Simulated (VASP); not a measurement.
A run of VASP 6.6.1 is set up as follows.

Contents of INCAR:

```
SYSTEM = Si11RuO24
PREC     = Accurate       ! precision mode
ENCUT    = 520            ! plane-wave cutoff, eV
EDIFF    = 1E-6           ! SCF threshold, eV
ISMEAR   = -1             ! smearing method
SIGMA    = 0.01           ! smearing width, eV
LREAL    = Auto         
LASPH    = .True.         ! aspherical terms in the spheres
NELM     = 200            ! most SCF steps
ALGO     = Normal         ! electronic algorithm
ISIF     = 2              ! what is computed and relaxed
LWAVE    = .False.        ! write WAVECAR
LCHARG   = .True.         ! write CHGCAR
ISPIN    = 2              ! spin polarisation
MAGMOM   = 0 0 0 0 0 0 0 0 0 0 0 0 0 0 0 0 0.04 0.04 0 0 0 0 0 0 0 0 0.03 0 0 0 0 0.04 0 0 0 0.57 ! initial moments
LORBIT   = 11             ! projections on sites
NUPDOWN  = 1.0            ! fixed moment
LMAXMIX  = 4              ! l up to which the mixer works
LELF     = .True.         ! ELF
LVHAR    = .True.       
NELECT   = 203.0        
NBANDS   = 129            ! bands
GGA_COMPAT= .False.
```

The input KPOINTS:

```
Automatic mesh
0
Gamma
  1 1 1
  0.25 0.25 0.25
```

The input POSCAR:

```
Si11RuO24
1.0
   -2.5104095144      4.3481568267      5.5092742089
    5.0208190287      0.0000000000      5.5092742089
    5.0208190287      8.6963136534      0.0000000000
Si O Ru
11 24 1
Direct
    0.4057585579      0.9133924906      0.0426364263
    0.8855681487      0.4346396591      0.2695430512
   -0.0018984304     -0.0026400734      0.2653612124
    0.5043007104      0.4904407216      0.0122472757
    0.0812050153      0.5685562351      0.4473901681
    0.5952245257      0.0590576890      0.2076704970
    0.4155842144      0.9416094492      0.5464827989
    0.9102121943      0.4270385781      0.7818574459
    0.0060676196      0.0001782956      0.7625177033
    0.1100877651      0.5671862341      0.9383969027
    0.5954097967      0.0919014358      0.7147275460
    0.0179582736      0.5043830205      0.3332697590
    0.5636820092      0.9577845348      0.0993454470
    0.0511820949      0.8085301997      0.3968832009
    0.5570440196      0.2946090815      0.1390574067
    0.1851054577      0.0134507357      0.1224726647
    0.6547201554      0.5283056943      0.3164600511
    0.3040818637      0.4578248393      0.4454723400
    0.8219032001      0.9742328606      0.2153473165
    0.4274479117      0.6792893273      0.0797274145
    0.9357798104      0.1940089217      0.3211727436
    0.4468751411      0.0073183042      0.3684901561
    0.9517585133      0.5043240050      0.0911368053
    0.0795187912      0.4845802080      0.8187092536
    0.5538410241      1.0404886764      0.5838283680
    0.0755364125      0.8052191042      0.8862080635
    0.5682190522      0.3233766801      0.6896384907
    0.1828152798      0.0310533942      0.6150012421
    0.6969005112      0.5193548389      0.8771281747
    0.3299229372      0.4698646067      0.9594323269
    0.8199856465      0.9748423982      0.7261765751
    0.4714703766      0.7073780586      0.6140573865
    0.9444934556      0.1887319547      0.8298301829
    0.4423391269      0.0054862810      0.8674976274
    0.9276776072      0.5172366245      0.6087189125
    0.4926463195      0.5125814210      0.5150809088
```

Potentials or basis: VASP PAW LDA potentials, release 64 (Si, O, Ru_pv).

Command:

```console
$ cat potpaw_LDA.64/Si/POTCAR potpaw_LDA.64/O/POTCAR potpaw_LDA.64/Ru_pv/POTCAR > POTCAR
$ mpirun -np 1 vasp_std > vasp.out
```

(1) Estimate the largest force.

## Answers

(1) 0.488 eV/Å.

Caveat: the k points lie up to 0.92 Å⁻¹ apart, too coarse for converged energies, forces and pressures; the cell carries a net charge on a neutralising background, which shifts energy and pressure; the total moment is fixed, so each spin has its own Fermi level and the state may be an excited one.

Time and hardware: the LDA single point behind this (36 atoms in its input) took 7.3 min of wall time on one MPI rank of virtual AMD Turin. The host was shared with other jobs.
